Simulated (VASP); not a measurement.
Crystal: CaSe.

```
Ca Se
1.0
     3.63478    0.00000    0.00000
     0.00000    3.63478    0.00000
     0.00000    0.00000    3.63478
Ca Se
1 1
Direct
  0.00000 0.00000 0.00000
  0.50000 0.50000 0.50000
```

Program: VASP 6.6.1. Alike in all runs: task single point; no spin polarisation; cell as given; smearing gaussian 0.01 eV.

Order these runs on this cell by their pressure, lowest first.
A. level PBEsol; potentials or basis VASP PAW PBE potentials, release 64 (Ca_sv, Se); k mesh 2 × 2 × 2; cutoff (eV) 500
B. level r2SCAN; potentials or basis VASP PAW PBE potentials, release 64 (Ca_sv, Se); k mesh 4 × 4 × 4; cutoff (eV) 550
C. level LDA; potentials or basis VASP PAW LDA potentials, release 64 (Ca_sv, Se); k mesh 4 × 4 × 4; cutoff (eV) 500

C (-3.3 GPa), B (0.5 GPa), A (3.7 GPa).

Caveats: all runs use coarse meshes; the PAW data sets were made with another functional, which shifts forces and pressure a little (at least some runs).

Wall times with 2 atoms in the input: PBEsol single point, 5.4 s; LDA single point, 7.2 s; r2SCAN single point, 40 s. They ran on one MPI rank of AMD EPYC 7R43 (Zen 3). Launch command: `mpirun -np 1 vasp_std > vasp.out`. Each time covers all that its run computed. The hosts were shared, so the times are rough.
